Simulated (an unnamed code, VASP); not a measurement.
# Two plane-wave programs on SiW2

The input INCAR:

```
SYSTEM = SiW2
PREC     = Accurate       ! precision mode
ENCUT    = 600            ! plane-wave cutoff, eV
EDIFF    = 1E-6           ! SCF threshold, eV
ISMEAR   = 0              ! smearing method
SIGMA    = 0.1            ! smearing width, eV
LREAL    = .False.        ! projectors in reciprocal space
LASPH    = .True.         ! aspherical terms in the spheres
NELM     = 60             ! most SCF steps
ALGO     = Normal         ! electronic algorithm
ISIF     = 3              ! what is computed and relaxed
LWAVE    = .False.        ! write WAVECAR
LCHARG   = .False.        ! write CHGCAR
GGA      = PE             ! functional
IBRION   = 2              ! ionic algorithm
NSW      = 90             ! ionic steps
EDIFFG   = -0.04          ! ionic threshold
```

File KPOINTS:

```
Automatic mesh
0
Gamma
  6 6 4
  0 0 0
```

Contents of POSCAR:

```
SiW2
1.0
    3.0814763500      0.0000000000      0.0000000000
   -1.5407381700      2.6686368000      0.0000000000
    0.0000000000      0.0000000000      6.4154633600
Si W
1 2
Direct
    0.0000000000      0.0000000000      0.0000000000
    0.0000000000      0.0000000000      0.6990243800
    0.0000000000      0.0000000000      0.3009756200
```

Input for the unnamed code:

```yaml
crystal:
  lattice:
    - [3.08147635, 0.0, 0.0]
    - [-1.54073817, 2.6686368, 0.0]
    - [0.0, 0.0, 6.41546336]
  atoms:
    - { symbol: Si, position: [0.0, 0.0, 0.0] }
    - { symbol: W, position: [0.0, 0.0, 0.69902438] }
    - { symbol: W, position: [0.0, 0.0, 0.30097562] }
basis:
  ecutwfc: 420
kpoints:
  mp_grid: { grid: [6, 6, 4] }
hamiltonian:
  xc: pbe
scf:
  occupations: { method: gaussian, width: 0.1 }
  lower_state_search: "off"
output:
  forces: true
  stress: true
  eigenvalues: true
relax:
  adjacent_minimum: "off"
  f_tol: 0.04
  max_steps: 70
  cell: { stress_tol: 0.4 }
```

Alike in both runs: task relaxation of cell and atoms; functional PBE; k mesh 6 × 6 × 4; occupations gaussian, width 0.1 eV; no spin polarisation.

|  | VASP | unnamed code |
| --- | --- | --- |
| version | VASP 6.6.1 | unnamed code |
| potentials or method | VASP PAW PBE potentials, release 64 (Si, W_sv) | scalar-relativistic, plane waves, PAW |
| plane-wave cutoff (eV) | 600 | 420 |
| valence electrons in the cell | 32 | 32 |

The unnamed code gave:

```
gap on the k mesh at the Fermi level, each at its own relaxed structure (eV)  : none
relaxed volume (Å³/atom)                                                      : 17.11
relaxed length of the cell vector where the two differ most in proportion (Å) : 2.747
```

Problem. Which values does VASP return?

Solution. gap on the k mesh at the Fermi level, each at its own relaxed structure (eV): none; relaxed volume (Å³/atom): 17.14; relaxed length of the cell vector where the two differ most in proportion (Å): 2.750.

A gap of «none» marks a metal or a gap that the smearing closes.

The k mesh is coarse, so the values compare programs but aren't converged. Neither program's run includes spin-orbit coupling.

Cost of the runs:

- unnamed code: 11 s of wall time on 1 thread of an Intel Xeon 6975P-C (Granite Rapids), started by `dft run input.yaml --threads 1 --pin off --max-ram 2560MiB --backend cpu --events-out ev --progress --plain --runs-dir out`.

Each run was timed once on a host shared with other jobs, which can slow it. The unnamed code's time covers its whole relaxation, of 14 steps. The unnamed code was a development build. These times show the scale of the cost.
